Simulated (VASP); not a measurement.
# Si (I4_1/amd) in VASP: notebook

Si is run at these levels: LDA; tasks: single point.

All numbers are computed with VASP 6.6.1; they aren't measurements. Logs are shortened: lines on timing, memory, paths and dates and some standing lists are left out, and cuts for length are marked.

**1. The cell of the first run**

The structure is tetragonal, space group I4_1/amd (No. 141). The conventional cell has a = 4.765 Å, b = 4.765 Å, c = 2.545 Å, α = 90.00°, β = 90.00°, γ = 90.00°. Si (site symmetry -4m2) has 10 Si at 2.47 to 3.05 Å within 3.3 Å.

**2. Single point, LDA (strain +0.000 along x and y, -0.025 along z)**

File INCAR:

```
PREC = Accurate
ENCUT = 520
EDIFF = 1E-6
ISMEAR = 0
SIGMA = 0.15
LREAL = F
LASPH = T
NELM = 60
ALGO = Normal
ISIF = 2
LWAVE = F
LCHARG = F
GGA = CA
NBANDS = 11
```

File KPOINTS:

```
Automatic mesh
0
Gamma
  26 26 26
```

File POSCAR:

```
Si
1.0
   -2.3824154513      2.3824154513      1.2726667549
    2.3824154513     -2.3824154513      1.2726667549
    2.3824154513      2.3824154513     -1.2726667549
Si
2
Direct
    0.2500000000      0.7500000000      0.5000000000
    0.5000000000      0.5000000000      0.0000000000
```

Potentials or basis: VASP PAW LDA potentials, release 64 (Si).

Run with:

```
cat potpaw_LDA.64/Si/POTCAR > POTCAR
mpirun -np 1 vasp_std > vasp.out
```

OUTCAR:

```text
PREC = Accurate
   ENCUT = 520
   EDIFF = 1E-6
   ISMEAR = 0
   LREAL = F
   LASPH = T
   NELM = 60
   ISIF = 2
   GGA = CA

 ion  position               nearest neighbor table
   1  0.250  0.750  0.500-   2 2.47   2 2.47   2 2.47   2 2.47   2 3.05   2 3.05   2 3.05   2 3.05

   2  0.500  0.500  0.000-   1 2.47   1 2.47   1 2.47   1 2.47   1 3.05   1 3.05   1 3.05   1 3.05

  LATTYP: Found a body centered tetragonal cell.
 ALAT       =     4.7648309026
 C/A-ratio  =     0.5341917818

  Lattice vectors:

 A1 = (  -2.3824154513,   2.3824154513,   1.2726667549)
 A2 = (   2.3824154513,  -2.3824154513,   1.2726667549)
 A3 = (   2.3824154513,   2.3824154513,  -1.2726667549)

Analysis of symmetry for initial positions (statically):
=====================================================================
 Subroutine PRICEL returns:
 Original cell was already a primitive cell.

 Routine SETGRP: Setting up the symmetry group for a
 body centered tetragonal supercell.

 Subroutine GETGRP returns: Found 16 space group operations
 (whereof  8 operations were pure point group operations)
 out of a pool of 16 trial point group operations.

The static configuration has the point symmetry D_2d.
 The point group associated with its full space group is D_4h.

Analysis of symmetry for dynamics (positions and initial velocities):
=====================================================================
 Subroutine PRICEL returns:
 Original cell was already a primitive cell.

 Routine SETGRP: Setting up the symmetry group for a
 body centered tetragonal supercell.

 Subroutine GETGRP returns: Found 16 space group operations
 (whereof  8 operations were pure point group operations)
 out of a pool of 16 trial point group operations.

The dynamic configuration has the point symmetry D_2d.
 The point group associated with its full space group is D_4h.

 Subroutine INISYM returns: Found 16 space group operations
 (whereof  8 operations are pure point group operations),
 and found     1 'primitive' translations

----------------------------------------------------------------------------------------

                                     Primitive cell

  volume of cell :      28.8941

  direct lattice vectors                    reciprocal lattice vectors
    -2.382415451  2.382415451  1.272666755     0.000000000  0.209871036  0.392875824
     2.382415451 -2.382415451  1.272666755     0.209871036  0.000000000  0.392875824
     2.382415451  2.382415451 -1.272666755     0.209871036  0.209871036  0.000000000

  length of vectors
     3.601595124  3.601595124  3.601595124     0.445418079  0.445418079  0.296802466

  position of ions in fractional coordinates (direct lattice)
     0.250000000  0.750000000  0.500000000
     0.500000000  0.500000000  0.000000000

  ion indices of the primitive-cell ions
   primitive index   ion index
                 1           1
                 2           2

----------------------------------------------------------------------------------------

 KPOINTS: Automatic mesh

Automatic generation of k-mesh.
 Grid dimensions read from file:
 generate k-points for:   26   26   26

 Generating k-lattice:

  Cartesian coordinates                     Fractional coordinates (reciprocal lattice)
     0.000000000  0.008071963  0.015110609     0.038461538  0.000000000 -0.000000000
     0.008071963  0.000000000  0.015110609     0.000000000  0.038461538 -0.000000000
     0.008071963  0.008071963  0.000000000     0.000000000  0.000000000  0.038461538

  Length of vectors
     0.017131465  0.017131465  0.011415479

  Shift w.r.t. Gamma in fractional coordinates (k-lattice)
     0.000000000  0.000000000  0.000000000

 Subroutine IBZKPT returns following result:
 ===========================================

 Found   1330 irreducible k-points:

 Following reciprocal coordinates:
            Coordinates               Weight
  0.000000  0.000000  0.000000      1.000000
  0.038462 -0.000000  0.000000      8.000000
  0.076923 -0.000000  0.000000      8.000000
  0.115385 -0.000000  0.000000      8.000000
  0.153846 -0.000000  0.000000      8.000000
  0.192308 -0.000000  0.000000      8.000000
[... 16 lines left out ...]
  0.346154  0.038462  0.000000     16.000000
  0.384615  0.038462  0.000000     16.000000
 [... further k-points ...]
   k-points           NKPTS =   1330   k-points in BZ     NKDIM =   1330   number of bands    NBANDS=     11
   number of dos      NEDOS =    301   number of ions     NIONS =      2
   total plane-waves  NPLWV =  21952
   dimension x,y,z NGX =    28 NGY =   28 NGZ =   28
   dimension x,y,z NGXF=    56 NGYF=   56 NGZF=   56
   ions per type =               2
   NGX,Y,Z   is equivalent  to a cutoff of  12.92, 12.92, 12.92 a.u.
   NGXF,Y,Z  is equivalent  to a cutoff of  25.85, 25.85, 25.85 a.u.
 SYSTEM =  unknown system
   PREC   = accura    normal or accurate (medium, high low for compatibility)
   ISTART =      0    job   : 0-new  1-cont  2-samecut
   ICHARG =      2    charge: 1-file 2-atom 10-const
   ISPIN  =      1    spin polarized calculation?
   LNONCOLLINEAR =      F non collinear calculations
   LSORBIT =      F    spin-orbit coupling
   LASPH  =      T    aspherical Exc in radial PAW
   ENCUT  =  520.0 eV  38.22 Ry    6.18 a.u.   6.70  6.70  6.70*2*pi/ulx,y,z
   NELM   =     60;   NELMIN=  2; NELMDL= -5     # of ELM steps
   EDIFF  = 0.1E-05   stopping-criterion for ELM
   LREAL  =      F    real-space projection
   EDIFFG = 0.1E-04   stopping-criterion for IOM
   NSW    =      0    number of steps for IOM
   IBRION =     -1    ionic relax: 0-MD 1-quasi-New 2-CG
   NFREE  =      0    steps in history (QN), initial steepest desc. (CG)
   ISIF   =      2    stress and relaxation
   ISYM   =      2    0-nonsym 1-usesym 2-fastsym
   POTIM  = 0.5000    time-step for ionic-motion
   TEBEG  =    0.0;   TEEND  =   0.0 temperature during run
   PSTRESS=    0.0 pullay stress
   NELECT =       8.0000    total number of electrons
   NUPDOWN=      -1.0000    fix difference up-down
   EMIN   =  10.00;   EMAX   =-10.00  energy-range for DOS
   EFERMI =   0.00;   METHOD = LEGACY
   ISMEAR =     0;   SIGMA  =   0.15  broadening in eV -4-tet -1-fermi 0-gaus
   EFERMI_NEDOS =   21; number of points for ismear=-14 and -15
   IALGO  =     38    algorithm
   IMIX   =      4    mixing-type and parameters
     AMIX     =   0.40;   BMIX     =  1.00
     AMIX_MAG =   1.60;   BMIX_MAG =  1.00
  volume/ion in A,a.u.               =      14.45        97.49
  Fermi-wavevector in a.u.,A,eV,Ry     =   1.067009  2.016355 15.490358  1.138509
  Thomas-Fermi vector in A             =   2.202612
   LORBIT       =      0    0 simple, 1 ext, 2 COOP (PROOUT), +10 PAW based schemes
   GGA     = CA    functional components
   LHFCALC =     F    Hartree Fock is set to
   AEXX    =    0.0000 exact exchange contribution
   IVDW    =     0    specifies the selected vdW correction
   LEPSILON=     F    determine dielectric tensor
   LRPA    =     F    only Hartree local field effects (RPA)
 non-spin polarized calculation
 Gauss-broadening in eV      SIGMA  =   0.15
  energy-cutoff  :      520.00
  volume of cell :       28.89
 maximum number of plane-waves:       794
   NGX = 13   NGY = 13   NGZ = 13

 number of electron       8.0000000 magnetization

 Free energy of the ion-electron system (eV)
  ---------------------------------------------------
  ext. energy  EPLUGINS =         0.00000000
  ---------------------------------------------------
  free energy    TOTEN  =       -11.49440231 eV

  energy without entropy =      -11.48633999  energy(sigma->0) =      -11.49037115

 E-fermi :   9.7927     XC(G=0): -11.2032

 val. band max:        9.7916211226   @ k =   0.3462   0.0385   0.0000
 cond. band min:       9.7982806285   @ k =   0.4231   0.1923   0.0000
 fundamental gap:      0.0066595058
 Fermi energy:         9.7927252141

 k-point     1 :       0.0000    0.0000    0.0000
  band No.  band energies     occupation
      1      -4.3634      2.00000
      2       7.0327      2.00000
      3       7.0327      2.00000
      4       7.4237      2.00000
      5      11.0838      0.00000
      6      17.6055      0.00000
      7      18.7250      0.00000
      8      18.7250      0.00000
      9      19.9561      0.00000
     10      20.1954      0.00000
     11      21.0596      0.00000

 k-point     2 :       0.0385   -0.0000    0.0000
  band No.  band energies     occupation
      1      -4.3211      2.00000
      2       6.7724      2.00000
      3       7.0154      2.00000
      4       7.7567      2.00000
      5      11.1798      0.00000
      6      17.3193      0.00000
      7      18.7146      0.00000
      8      18.7299      0.00000
      9      19.0817      0.00000
     10      20.6277      0.00000
     11      21.1312      0.00000

 k-point     3 :       0.0769   -0.0000    0.0000
  band No.  band energies     occupation
      1      -4.1943      2.00000
      2       6.4520      2.00000
      3       6.9720      2.00000
      4       8.2939      2.00000
      5      11.4585      0.00000
      6      16.7027      0.00000
      7      17.7323      0.00000
      8      18.6514      0.00000
      9      18.8237      0.00000
     10      19.9574      0.00000
     11      22.0202      0.00000
[... 267 lines left out ...]
 k-point    23 :       0.3462    0.0385    0.0000
  band No.  band energies     occupation
      1      -0.3536      2.00000
      2       6.2465      2.00000
      3       6.8536      2.00000
      4       7.9644      2.00000
      5       9.7916      1.00831
      6      12.0551      0.00000
      7      14.5052      0.00000
      8      15.1334      0.00000
      9      16.3977      0.00000
     10      17.9735      0.00000
     11      22.5082      0.00000

 k-point    24 :       0.3846    0.0385    0.0000
  band No.  band energies     occupation
      1       0.4882      2.00000
      2       5.1518      2.00000
      3       7.0445      2.00000
      4       8.1044      2.00000
      5       9.1634      2.00000
      6      11.4464      0.00000
      7      14.4149      0.00000
      8      15.4819      0.00000
      9      16.8310      0.00000
     10      19.1631      0.00000
     11      22.9812      0.00000

 [... further k-points ...]

------------------------ aborting loop because EDIFF is reached ----------------------------------------

  FORCE on cell =-STRESS in cart. coord.  units (eV):
  Direction    XX          YY          ZZ          XY          YZ          ZX
  --------------------------------------------------------------------------------------
  -------------------------------------------------------------------------------------
  Total        0.3758108      0.3758108      0.9160049      0.0000000      0.0000000      0.0000000
  in kB       20.8386792     20.8386792     50.7923938      0.0000000      0.0000000      0.0000000
  external PRESSURE =      30.8232507 kB  Pullay stress =       0.0000000 kB

 VOLUME and BASIS-vectors are now :
 -----------------------------------------------------------------------------
  energy-cutoff  :      520.00
  volume of cell :       28.89
      direct lattice vectors                 reciprocal lattice vectors
    -2.382415451  2.382415451  1.272666755     0.000000000  0.209871036  0.392875824
     2.382415451 -2.382415451  1.272666755     0.209871036  0.000000000  0.392875824
     2.382415451  2.382415451 -1.272666755     0.209871036  0.209871036  0.000000000

 POSITION                                       TOTAL-FORCE (eV/Angst)
 -----------------------------------------------------------------------------------
      2.38242      0.00000      0.63633         0.000000     -0.000000     -0.000000
      0.00000      0.00000      1.27267        -0.000000      0.000000      0.000000
 -----------------------------------------------------------------------------------
    total drift:                                0.000000      0.000000      0.000000

  FREE ENERGIE OF THE ION-ELECTRON SYSTEM (eV)
  ---------------------------------------------------
  free  energy   TOTEN  =       -11.4944023119 eV

  energy  without entropy=      -11.4863399945  energy(sigma->0) =      -11.49037115
```

Wall time 1.9 min (1 thread of Intel Xeon 6975P-C (Granite Rapids), shared host); peak memory 0.41 GiB.

What came out:

```yaml
Free_energy: -11.4944 eV
Pressure: 3.1 GPa
Band_gap_on_the_k_mesh: zero (bands 4 and 5 overlap by 6.52 eV)
```

Levels at points of the mesh, in eV from the Fermi level:
| k point | band 1 | band 2 | band 3 | band 4 | band 5 | band 6 | band 7 | band 8 | band 9 |
| --- | --- | --- | --- | --- | --- | --- | --- | --- | --- |
| (0.00, 0.00, 0.00) | -14.16 | -2.76 | -2.76 | -2.37 | 1.29 | 7.81 | 8.93 | 8.93 | 10.16 |
| (0.50, 0.00, 0.00) | -7.43 | -6.88 | -2.29 | -1.58 | -1.39 | 1.06 | 4.63 | 5.56 | 8.98 |
| (0.50, 0.50, 0.00) | -11.03 | -11.03 | 0.10 | 0.10 | 2.26 | 2.26 | 9.42 | 9.42 | 10.26 |
| (0.50, 0.50, 0.50) | -8.64 | -8.64 | -7.11 | -7.11 | 6.73 | 6.73 | 13.00 | 13.00 | 13.97 |

Caveat: the cell differs from its parent crystal (strain +0.000 along x and y, -0.025 along z); the cell stands under pressure.

**3. Single point, LDA (strain +0.050 along x and y, +0.025 along z)**

File INCAR:

```
SYSTEM = Si
PREC = Accurate
ENCUT = 520
EDIFF = 1E-7
ISMEAR = 0
SIGMA = 0.15
LREAL = .FALSE.
LASPH = .TRUE.
NELM = 100
ALGO = Fast
ISIF = 2
LWAVE = .FALSE.
LCHARG = .TRUE.
LELF = .TRUE.
LVHAR = .TRUE.
NBANDS = 11
```

File KPOINTS:

```
Automatic mesh
0
G
  26 26 26
  0 0 0
```

File POSCAR:

```
Si
1.0
   -2.5015362239      2.5015362239      1.3379317167
    2.5015362239     -2.5015362239      1.3379317167
    2.5015362239      2.5015362239     -1.3379317167
Si
2
Direct
    0.2500000000      0.7500000000      0.5000000000
    0.5000000000      0.5000000000      0.0000000000
```

Potentials or basis: VASP PAW LDA potentials, release 64 (Si).

Run with:

```
cat potpaw_LDA.64/Si/POTCAR > POTCAR
mpirun -np 1 vasp_std > vasp.out
```

Run time: 10 min. Hardware: 1 thread of Oxide Virtual Turin-like, shared host; peak memory 0.42 GiB.

It converged, with:

```
Free energy            : -11.3547 eV
Pressure               : -10.9 GPa
Band gap on the k mesh : zero (bands 4 and 5 overlap by 5.51 eV)
```

Stress tensor (GPa, compression positive):
```
-11.66   0.00   0.00
  0.00 -11.66   0.00
  0.00   0.00  -9.32
```

Levels at points of the mesh, in eV from the Fermi level:
| k point | band 1 | band 2 | band 3 | band 4 | band 5 | band 6 | band 7 | band 8 | band 9 |
| --- | --- | --- | --- | --- | --- | --- | --- | --- | --- |
| (0.00, 0.00, 0.00) | -12.89 | -2.82 | -2.40 | -2.40 | 1.90 | 7.42 | 7.78 | 7.78 | 8.91 |
| (0.50, 0.00, 0.00) | -7.05 | -6.11 | -2.04 | -1.73 | -1.35 | 1.52 | 3.97 | 5.13 | 8.13 |
| (0.50, 0.50, 0.00) | -10.08 | -10.08 | 0.21 | 0.21 | 2.01 | 2.01 | 8.21 | 8.21 | 9.72 |
| (0.50, 0.50, 0.50) | -8.15 | -8.15 | -6.15 | -6.15 | 6.16 | 6.16 | 11.10 | 11.10 | 12.80 |

Caveat: the cell differs from its parent crystal (strain +0.050 along x and y, +0.025 along z); the cell stands under tension.

**4. Single point, LDA (strain +0.050 along x and y, +0.050 along z)**

File INCAR:

```
SYSTEM = Si
PREC     = Accurate       ! precision mode
ENCUT    = 520            ! plane-wave cutoff, eV
EDIFF    = 1E-6           ! SCF threshold, eV
ISMEAR   = 0              ! smearing method
SIGMA    = 0.15           ! smearing width, eV
LREAL    = .False.        ! projectors in reciprocal space
LASPH    = .True.         ! aspherical terms in the spheres
NELM     = 80             ! most SCF steps
ALGO     = Fast           ! electronic algorithm
ISIF     = 2              ! what is computed and relaxed
LWAVE    = .False.        ! write WAVECAR
LCHARG   = .False.        ! write CHGCAR
NBANDS   = 11             ! bands
```

File KPOINTS:

```
regular mesh
0
Gamma
  26 26 26
  0 0 0
```

File POSCAR:

```
Si
1.0
   -2.5015362239      2.5015362239      1.3705641976
    2.5015362239     -2.5015362239      1.3705641976
    2.5015362239      2.5015362239     -1.3705641976
Si
2
Direct
    0.2500000000      0.7500000000      0.5000000000
    0.5000000000      0.5000000000      0.0000000000
```

Run with:

```
cat potpaw_LDA.64/Si/POTCAR > POTCAR
mpirun -np 1 vasp_std > vasp.out
```

It took 11 min on 1 thread of Oxide Virtual Turin-like, shared host; peak memory 0.43 GiB.

The run converged. Its results:

| Quantity | Value |
| --- | --- |
| Free energy | -11.3020 eV |
| Pressure | -12.3 GPa |
| Band gap on the k mesh | zero (bands 4 and 5 overlap by 5.57 eV) |

Stress tensor (GPa, compression positive):
```
-12.77   0.00   0.00
  0.00 -12.77   0.00
  0.00   0.00 -11.26
```

Levels at points of the mesh, in eV from the Fermi level:
| k point | band 1 | band 2 | band 3 | band 4 | band 5 | band 6 | band 7 | band 8 |
| --- | --- | --- | --- | --- | --- | --- | --- | --- |
| (0.00, 0.00, 0.00) | -12.69 | -2.58 | -2.24 | -2.24 | 2.06 | 7.16 | 7.80 | 7.80 |
| (0.50, 0.00, 0.00) | -7.19 | -6.07 | -1.92 | -1.78 | -1.44 | 1.54 | 3.90 | 5.08 |
| (0.50, 0.50, 0.00) | -9.89 | -9.89 | 0.36 | 0.36 | 2.21 | 2.21 | 7.55 | 7.55 |
| (0.50, 0.50, 0.50) | -7.95 | -7.95 | -5.98 | -5.98 | 5.56 | 5.56 | 11.10 | 11.10 |

Caveat: the cell differs from its parent crystal (strain +0.050 along x and y, +0.050 along z); the cell stands under tension.

**5. The runs side by side**

```tsv
cell	gap on the mesh (eV)	pressure (GPa)
a = 3.602 Å, angles 97.2, 97.2, 138.6°, 2 atoms	none	3.1
a = 3.782 Å, angles 97.2, 97.2, 138.6°, 2 atoms	none	-10.9
a = 3.794 Å, angles 97.5, 97.5, 137.6°, 2 atoms	none	-12.3
```

Alike in all rows: task single point; level LDA; potentials or basis VASP PAW LDA potentials, release 64 (Si); no spin polarisation; k mesh 26 × 26 × 26; cutoff (eV) 520; smearing gaussian 0.15 eV.

Caveats: the cell stands under tension (at least some runs); the cell stands under pressure (at least some runs).

Absolute energies hang on the potentials; compare differences alone.
